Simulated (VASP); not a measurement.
# Ge (I4_1/amd) in VASP: a series of runs

Ge is run at these levels: PBEsol; tasks: single point.

Program: VASP 6.6.1. These are calculated values, not measurements. Logs are shortened: lines on timing, memory, paths and dates and some standing lists are left out, and cuts for length are marked.

### 1 The cell of the first run

Symmetry: I4_1/amd, No. 141, tetragonal system. Conventional cell: a = 4.870 Å, b = 4.870 Å, c = 2.654 Å, α = 90.00°, β = 90.00°, γ = 90.00°. Ge (site symmetry -4m2) has 10 Ge at 2.52 to 3.14 Å within 3.3 Å.

### 2 Single point, PBEsol (strain -0.050 along x and y, -0.050 along z)

Contents of INCAR:

```
SYSTEM = Ge
PREC     = Accurate       ! precision mode
ENCUT    = 520            ! plane-wave cutoff, eV
EDIFF    = 1E-7           ! SCF threshold, eV
ISMEAR   = 0              ! smearing method
SIGMA    = 0.15           ! smearing width, eV
LREAL    = .False.        ! projectors in reciprocal space
LASPH    = .True.         ! aspherical terms in the spheres
NELM     = 80             ! most SCF steps
ALGO     = Normal         ! electronic algorithm
ISIF     = 2              ! what is computed and relaxed
LWAVE    = .False.        ! write WAVECAR
LCHARG   = .False.        ! write CHGCAR
GGA      = PS             ! functional
NBANDS   = 21             ! bands
```

Contents of KPOINTS:

```
Automatic mesh
0
Gamma
  24 24 24
  0 0 0
```

Contents of POSCAR:

```
Ge
1.0
   -2.4348621169      2.4348621169      1.3268291593
    2.4348621169     -2.4348621169      1.3268291593
    2.4348621169      2.4348621169     -1.3268291593
Ge
2
Direct
    0.2500000000      0.7500000000      0.5000000000
    0.5000000000      0.5000000000      0.0000000000
```

Potentials or basis: VASP PAW PBE potentials, release 64 (Ge_d).

On the command line:

```
$ cat potpaw_PBE.64/Ge_d/POTCAR > POTCAR
$ mpirun -np 1 vasp_std > vasp.out
```

OUTCAR:

```text
SYSTEM = Ge
   PREC = Accurate
   ENCUT = 520
   EDIFF = 1E-7
   ISMEAR = 0
   LREAL = .False.
   LASPH = .True.
   NELM = 80
   ISIF = 2
   GGA = PS

 ion  position               nearest neighbor table
   1  0.250  0.750  0.500-   2 2.52   2 2.52   2 2.52   2 2.52
   2  0.500  0.500  0.000-   1 2.52   1 2.52   1 2.52   1 2.52

  LATTYP: Found a body centered tetragonal cell.
 ALAT       =     4.8697242338
 C/A-ratio  =     0.5449298957

  Lattice vectors:

 A1 = (  -2.4348621169,   2.4348621169,   1.3268291593)
 A2 = (   2.4348621169,  -2.4348621169,   1.3268291593)
 A3 = (   2.4348621169,   2.4348621169,  -1.3268291593)

Analysis of symmetry for initial positions (statically):
=====================================================================
 Subroutine PRICEL returns:
 Original cell was already a primitive cell.

 Routine SETGRP: Setting up the symmetry group for a
 body centered tetragonal supercell.

 Subroutine GETGRP returns: Found 16 space group operations
 (whereof  8 operations were pure point group operations)
 out of a pool of 16 trial point group operations.

The static configuration has the point symmetry D_2d.
 The point group associated with its full space group is D_4h.

Analysis of symmetry for dynamics (positions and initial velocities):
=====================================================================
 Subroutine PRICEL returns:
 Original cell was already a primitive cell.

 Routine SETGRP: Setting up the symmetry group for a
 body centered tetragonal supercell.

 Subroutine GETGRP returns: Found 16 space group operations
 (whereof  8 operations were pure point group operations)
 out of a pool of 16 trial point group operations.

The dynamic configuration has the point symmetry D_2d.
 The point group associated with its full space group is D_4h.

 Subroutine INISYM returns: Found 16 space group operations
 (whereof  8 operations are pure point group operations),
 and found     1 'primitive' translations

----------------------------------------------------------------------------------------

                                     Primitive cell

  volume of cell :      31.4647

  direct lattice vectors                    reciprocal lattice vectors
    -2.434862117  2.434862117  1.326829159     0.000000000  0.205350437  0.376838266
     2.434862117 -2.434862117  1.326829159     0.205350437  0.000000000  0.376838266
     2.434862117  2.434862117 -1.326829159     0.205350437  0.205350437  0.000000000

  length of vectors
     3.690200899  3.690200899  3.690200899     0.429157175  0.429157175  0.290409373

  position of ions in fractional coordinates (direct lattice)
     0.250000000  0.750000000  0.500000000
     0.500000000  0.500000000  0.000000000

  ion indices of the primitive-cell ions
   primitive index   ion index
                 1           1
                 2           2

----------------------------------------------------------------------------------------

 KPOINTS: Automatic mesh

Automatic generation of k-mesh.
 Grid dimensions read from file:
 generate k-points for:   24   24   24

 Generating k-lattice:

  Cartesian coordinates                     Fractional coordinates (reciprocal lattice)
     0.000000000  0.008556268  0.015701594     0.041666667  0.000000000  0.000000000
     0.008556268  0.000000000  0.015701594     0.000000000  0.041666667  0.000000000
     0.008556268  0.008556268  0.000000000     0.000000000  0.000000000  0.041666667

  Length of vectors
     0.017881549  0.017881549  0.012100391

  Shift w.r.t. Gamma in fractional coordinates (k-lattice)
     0.000000000  0.000000000  0.000000000

 Subroutine IBZKPT returns following result:
 ===========================================

 Found   1063 irreducible k-points:

 Following reciprocal coordinates:
            Coordinates               Weight
  0.000000  0.000000  0.000000      1.000000
  0.041667  0.000000  0.000000      8.000000
  0.083333  0.000000 -0.000000      8.000000
  0.125000  0.000000 -0.000000      8.000000
  0.166667  0.000000 -0.000000      8.000000
  0.208333 -0.000000  0.000000      8.000000
[... 16 lines left out ...]
  0.416667  0.041667 -0.000000     16.000000
  0.458333  0.041667 -0.000000     16.000000
 [... further k-points ...]
   k-points           NKPTS =   1063   k-points in BZ     NKDIM =   1063   number of bands    NBANDS=     21
   number of dos      NEDOS =    301   number of ions     NIONS =      2
   total plane-waves  NPLWV =  21952
   dimension x,y,z NGX =    28 NGY =   28 NGZ =   28
   dimension x,y,z NGXF=    56 NGYF=   56 NGZF=   56
   ions per type =               2
   NGX,Y,Z   is equivalent  to a cutoff of  12.61, 12.61, 12.61 a.u.
   NGXF,Y,Z  is equivalent  to a cutoff of  25.23, 25.23, 25.23 a.u.
 SYSTEM =  Ge
   PREC   = accura    normal or accurate (medium, high low for compatibility)
   ISTART =      0    job   : 0-new  1-cont  2-samecut
   ICHARG =      2    charge: 1-file 2-atom 10-const
   ISPIN  =      1    spin polarized calculation?
   LNONCOLLINEAR =      F non collinear calculations
   LSORBIT =      F    spin-orbit coupling
   LASPH  =      T    aspherical Exc in radial PAW
   ENCUT  =  520.0 eV  38.22 Ry    6.18 a.u.   6.86  6.86  6.86*2*pi/ulx,y,z
   NELM   =     80;   NELMIN=  2; NELMDL= -5     # of ELM steps
   EDIFF  = 0.1E-06   stopping-criterion for ELM
   LREAL  =      F    real-space projection
   EDIFFG = 0.1E-05   stopping-criterion for IOM
   NSW    =      0    number of steps for IOM
   IBRION =     -1    ionic relax: 0-MD 1-quasi-New 2-CG
   NFREE  =      0    steps in history (QN), initial steepest desc. (CG)
   ISIF   =      2    stress and relaxation
   ISYM   =      2    0-nonsym 1-usesym 2-fastsym
   POTIM  = 0.5000    time-step for ionic-motion
   TEBEG  =    0.0;   TEEND  =   0.0 temperature during run
   PSTRESS=    0.0 pullay stress
   NELECT =      28.0000    total number of electrons
   NUPDOWN=      -1.0000    fix difference up-down
   EMIN   =  10.00;   EMAX   =-10.00  energy-range for DOS
   EFERMI =   0.00;   METHOD = LEGACY
   ISMEAR =     0;   SIGMA  =   0.15  broadening in eV -4-tet -1-fermi 0-gaus
   EFERMI_NEDOS =   21; number of points for ismear=-14 and -15
   IALGO  =     38    algorithm
   IMIX   =      4    mixing-type and parameters
     AMIX     =   0.40;   BMIX     =  1.00
     AMIX_MAG =   1.60;   BMIX_MAG =  1.00
  volume/ion in A,a.u.               =      15.73       106.17
  Fermi-wavevector in a.u.,A,eV,Ry     =   1.574658  2.975672 33.736299  2.479548
  Thomas-Fermi vector in A             =   2.675759
   LORBIT       =      0    0 simple, 1 ext, 2 COOP (PROOUT), +10 PAW based schemes
   GGA     = PS    functional components
   LHFCALC =     F    Hartree Fock is set to
   AEXX    =    0.0000 exact exchange contribution
   IVDW    =     0    specifies the selected vdW correction
   LEPSILON=     F    determine dielectric tensor
   LRPA    =     F    only Hartree local field effects (RPA)
 non-spin polarized calculation
 Gauss-broadening in eV      SIGMA  =   0.15
  energy-cutoff  :      520.00
  volume of cell :       31.46
 maximum number of plane-waves:       866
   NGX = 13   NGY = 13   NGZ = 13

 number of electron      28.0000008 magnetization

 Free energy of the ion-electron system (eV)
  ---------------------------------------------------
  ext. energy  EPLUGINS =         0.00000000
  ---------------------------------------------------
  free energy    TOTEN  =        -9.29369827 eV

  energy without entropy =       -9.28650221  energy(sigma->0) =       -9.29010024

 E-fermi :   8.6353     XC(G=0): -12.3243

 val. band max:        8.6318358213   @ k =   0.2917   0.0833   0.0833
 cond. band min:       8.6408834633   @ k =   0.2083   0.0833   0.0000
 fundamental gap:      0.0090476420
 Fermi energy:         8.6353478907

 k-point     1 :       0.0000    0.0000    0.0000
  band No.  band energies     occupation
      1     -16.2829      2.00000
      2     -16.2003      2.00000
      3     -16.1769      2.00000
      4     -16.1578      2.00000
      5     -15.9871      2.00000
      6     -15.9871      2.00000
[... 13 lines left out ...]
     20      21.1457      0.00000
     21      22.1210      0.00000

 k-point     2 :       0.0417    0.0000    0.0000
  band No.  band energies     occupation
      1     -16.2819      2.00000
      2     -16.1967      2.00000
      3     -16.1753      2.00000
      4     -16.1531      2.00000
      5     -15.9911      2.00000
      6     -15.9908      2.00000
[... 13 lines left out ...]
     20      21.1639      0.00000
     21      22.4070      0.00000

 k-point     3 :       0.0833    0.0000   -0.0000
  band No.  band energies     occupation
      1     -16.2787      2.00000
      2     -16.1863      2.00000
      3     -16.1706      2.00000
      4     -16.1399      2.00000
      5     -16.0003      2.00000
      6     -15.9984      2.00000
[... 13 lines left out ...]
     20      20.9293      0.00000
     21      21.4739      0.00000

 k-point     4 :       0.1250    0.0000   -0.0000
  band No.  band energies     occupation
      1     -16.2732      2.00000
      2     -16.1703      2.00000
      3     -16.1631      2.00000
      4     -16.1203      2.00000
      5     -16.0126      2.00000
      6     -16.0060      2.00000
[... 13 lines left out ...]
     20      20.0927      0.00000
     21      20.5355      0.00000

 k-point     5 :       0.1667    0.0000   -0.0000
  band No.  band energies     occupation
      1     -16.2656      2.00000
      2     -16.1535      2.00000
      3     -16.1510      2.00000
      4     -16.0984      2.00000
      5     -16.0268      2.00000
      6     -16.0101      2.00000
[... 13 lines left out ...]
     20      19.2482      0.00000
     21      20.1072      0.00000
[... 382 lines left out ...]
     20      17.6415      0.00000
     21      21.9197      0.00000

 k-point    22 :       0.3750    0.0417    0.0000
  band No.  band energies     occupation
      1     -16.2221      2.00000
      2     -16.1348      2.00000
      3     -16.1188      2.00000
      4     -16.0949      2.00000
      5     -16.0570      2.00000
      6     -16.0361      2.00000
[... 13 lines left out ...]
     20      18.9095      0.00000
     21      22.6476      0.00000

 k-point    23 :       0.4167    0.0417   -0.0000
  band No.  band energies     occupation
      1     -16.2166      2.00000
      2     -16.1396      2.00000
      3     -16.1321      2.00000
      4     -16.0919      2.00000
      5     -16.0492      2.00000
      6     -16.0400      2.00000
[... 13 lines left out ...]
     20      20.2835      0.00000
     21      22.5765      0.00000

 k-point    24 :       0.4583    0.0417   -0.0000
  band No.  band energies     occupation
      1     -16.2123      2.00000
      2     -16.1430      2.00000
      3     -16.1391      2.00000
      4     -16.0901      2.00000
      5     -16.0443      2.00000
      6     -16.0415      2.00000
[... 13 lines left out ...]
     20      21.3844      0.00000
     21      21.8995      0.00000

 [... further k-points ...]
[... 5 lines left out ...]
  --------------------------------------------------------------------------------------
  -------------------------------------------------------------------------------------
  Total        3.3799338      3.3799338      3.4737226      0.0000000     -0.0000000      0.0000000
  in kB      172.1056131    172.1056131    176.8813214      0.0000000     -0.0000000      0.0000000
  external PRESSURE =     173.6975158 kB  Pullay stress =       0.0000000 kB

 VOLUME and BASIS-vectors are now :
 -----------------------------------------------------------------------------
  energy-cutoff  :      520.00
  volume of cell :       31.46
      direct lattice vectors                 reciprocal lattice vectors
    -2.434862117  2.434862117  1.326829159     0.000000000  0.205350437  0.376838266
     2.434862117 -2.434862117  1.326829159     0.205350437  0.000000000  0.376838266
     2.434862117  2.434862117 -1.326829159     0.205350437  0.205350437  0.000000000

 POSITION                                       TOTAL-FORCE (eV/Angst)
 -----------------------------------------------------------------------------------
      2.43486     -0.00000      0.66341         0.000000     -0.000000      0.000000
      0.00000      0.00000      1.32683        -0.000000      0.000000     -0.000000
 -----------------------------------------------------------------------------------
    total drift:                                0.000000     -0.000000      0.000000

  FREE ENERGIE OF THE ION-ELECTRON SYSTEM (eV)
  ---------------------------------------------------
  free  energy   TOTEN  =        -9.2936982706 eV

  energy  without entropy=       -9.2865022103  energy(sigma->0) =       -9.29010024
```

Wall time 4.1 min (1 thread of Intel Xeon 6975P-C (Granite Rapids), shared host); peak memory 0.6 GiB.

What came out:

- Free energy: -9.2937 eV
- Pressure: 17.4 GPa
- Band gap on the k mesh: zero (bands 14 and 15 overlap by 6.66 eV)

Stress tensor (GPa, compression positive):
```
17.21  0.00  0.00
 0.00 17.21  0.00
 0.00  0.00 17.69
```

Levels at points of the mesh, in eV from the Fermi level:
| k point | band 12 | band 13 | band 14 | band 15 | band 16 | band 17 |
| --- | --- | --- | --- | --- | --- | --- |
| (0.00, 0.00, 0.00) | -3.45 | -2.85 | -2.85 | 2.86 | 8.77 | 8.77 |
| (0.50, 0.00, 0.00) | -7.26 | -2.45 | -2.38 | -1.75 | 2.17 | 4.14 |
| (0.50, 0.50, 0.00) | -11.71 | 0.56 | 0.56 | 2.34 | 2.34 | 8.47 |
| (0.50, 0.50, 0.50) | -9.44 | -7.11 | -7.11 | 6.77 | 6.77 | 13.12 |

Caveat: the cell differs from its parent crystal (strain -0.050 along x and y, -0.050 along z); the cell stands under pressure; the PAW data sets were made with another functional, which shifts forces and pressure a little.

### 3 Single point, PBEsol (strain -0.050 along x and y, -0.025 along z)

Contents of INCAR:

```
SYSTEM = Ge
PREC = Accurate ; ENCUT = 520
EDIFF = 1E-6 ; ISMEAR = 0
SIGMA = 0.15 ; LREAL = .FALSE.
LASPH = .TRUE. ; NELM = 80
ALGO = Normal ; ISIF = 2
LWAVE = .FALSE. ; LCHARG = .FALSE.
GGA = PS ; NBANDS = 21
```

Contents of KPOINTS:

```
regular mesh
0
G
  24 24 24
  0 0 0
```

Contents of POSCAR:

```
Ge
1.0
   -2.4348621169      2.4348621169      1.3617457162
    2.4348621169     -2.4348621169      1.3617457162
    2.4348621169      2.4348621169     -1.3617457162
Ge
2
Direct
    0.2500000000      0.7500000000      0.5000000000
    0.5000000000      0.5000000000      0.0000000000
```

Potentials or basis: VASP PAW PBE potentials, release 64 (Ge_d).

On the command line:

```
$ cat potpaw_PBE.64/Ge_d/POTCAR > POTCAR
$ mpirun -np 1 vasp_std > vasp.out
```

Wall time 3.5 min (1 thread of Intel Xeon 6975P-C (Granite Rapids), shared host); peak memory 0.61 GiB.

It converged, with:

```yaml
Free_energy: -9.3692 eV
Pressure: 13.6 GPa
Band_gap_on_the_k_mesh: zero (bands 14 and 15 overlap by 6.76 eV)
```

Stress tensor (GPa, compression positive):
```
14.66  0.00  0.00
 0.00 14.66  0.00
 0.00  0.00 11.46
```

Levels at points of the mesh, in eV from the Fermi level:
| k point | band 12 | band 13 | band 14 | band 15 | band 16 | band 17 |
| --- | --- | --- | --- | --- | --- | --- |
| (0.00, 0.00, 0.00) | -3.19 | -2.63 | -2.63 | 3.04 | 8.69 | 8.83 |
| (0.50, 0.00, 0.00) | -7.22 | -2.43 | -2.28 | -1.85 | 2.15 | 4.08 |
| (0.50, 0.50, 0.00) | -11.46 | 0.74 | 0.74 | 2.56 | 2.56 | 7.73 |
| (0.50, 0.50, 0.50) | -9.19 | -6.89 | -6.89 | 5.99 | 5.99 | 13.17 |

Caveat: the cell differs from its parent crystal (strain -0.050 along x and y, -0.025 along z); the cell stands under pressure; the PAW data sets were made with another functional, which shifts forces and pressure a little.
